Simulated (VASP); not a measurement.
Runs of VASP 6.6.1 on B3F2. The structure is that of space group Pm-3m (No. 221), or close to it. The cells are those of the table. The cell was generated, and may not be a known phase.

```csv
spin,cell,k mesh,gap on the mesh (eV),pressure (GPa),moment (μB)
collinear,"a = 4.144 Å, 5 atoms",4 × 4 × 4,none,(b),0.22
collinear,"a = 3.702 Å, 5 atoms",6 × 6 × 6,none,28.2,(a)
off,"a = 4.155 Å, 5 atoms",10 × 10 × 10,none,-0.2,-
off,"a = 3.702 Å, 5 atoms",6 × 6 × 6,none,28.2,-
off,"a = 4.144 Å, 5 atoms",6 × 6 × 6,none,0.1,-
```

Alike in all rows: task single point; level PBE; potentials or basis VASP PAW PBE potentials, release 64 (B, F); cutoff (eV) 520; smearing gaussian 0.1 eV.

Task: Estimate the missing entries.

Result: (a) 0.00; (b) 0.4.

Caveats: some runs use coarse meshes; an odd number of electrons without spin polarisation forces a metal (at least some runs); a magnetic or distorted state may lie lower (at least some runs); the cell stands under pressure (at least some runs); a moment this small can come from the mesh or the smearing (at least some runs).

A gap of «none» marks levels without a gap at the run's occupations.

Time and hardware: 5 timed runs behind this (PBE single point; inputs of 5 atoms) took 14 to 35 s of wall time each (median 24 s), on one MPI rank of various AMD EPYC and Intel Xeon processors. Launch command: `mpirun -np 1 vasp_std > vasp.out`. The hosts were shared, so the times are rough.
